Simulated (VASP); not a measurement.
Wanted: the native input for a VASP 6.6.1 run.

- Task: single point
- Functional: PBE
- Potentials or basis: VASP PAW PBE potentials, release 64 (Ga_d, P, As)
- Cutoff: 520 eV
- k mesh: 4 × 4 × 4
- Occupations: gaussian, width 0.1 eV
- Spin: no spin polarisation
- Dipole correction: no
- Further INCAR settings: ALGO = Normal; EDIFF = 1e-07; NBANDS = 26

The structure of Ga2AsP lies in POSCAR:

```
Ga2AsP
1.0
    3.8547260200      0.0000000000      0.0000000000
    0.0000000000      3.8547260200      0.0000000000
    0.0000000000      0.0000000000      5.4514058200
Ga P As
2 1 1
Direct
    0.5000000000      0.0000000000      0.7500000000
    0.0000000000      0.5000000000      0.2500000000
    0.5000000000      0.5000000000      0.5000000000
    0.0000000000      0.0000000000      0.0000000000
```

One way to write it, as run:

INCAR

```
SYSTEM = Ga2AsP
PREC     = Accurate       ! precision mode
ENCUT    = 520            ! plane-wave cutoff, eV
EDIFF    = 1E-7           ! SCF threshold, eV
ISMEAR   = 0              ! smearing method
SIGMA    = 0.1            ! smearing width, eV
LREAL    = .False.        ! projectors in reciprocal space
LASPH    = .True.         ! aspherical terms in the spheres
NELM     = 60             ! most SCF steps
ALGO     = Normal         ! electronic algorithm
ISIF     = 2              ! what is computed and relaxed
LWAVE    = .False.        ! write WAVECAR
LCHARG   = .False.        ! write CHGCAR
GGA      = PE             ! functional
NBANDS   = 26             ! bands
```

KPOINTS

```
Automatic mesh
0
Gamma
  4 4 4
  0 0 0
```

Potentials or basis: VASP PAW PBE potentials, release 64 (Ga_d, P, As).

Command:

```console
$ cat potpaw_PBE.64/Ga_d/POTCAR potpaw_PBE.64/P/POTCAR potpaw_PBE.64/As/POTCAR > POTCAR
$ mpirun -np 1 vasp_std > vasp.out
```

It gave:

The pressure is 8.4 GPa and the largest force is 0.883 eV/Å. The band gap on the k mesh is 1.43 eV.

Caveat: the cell stands under pressure.

Wall time 60 s on 1 thread of Intel Xeon 8259CL (shared host), peak memory 0.2 GiB.
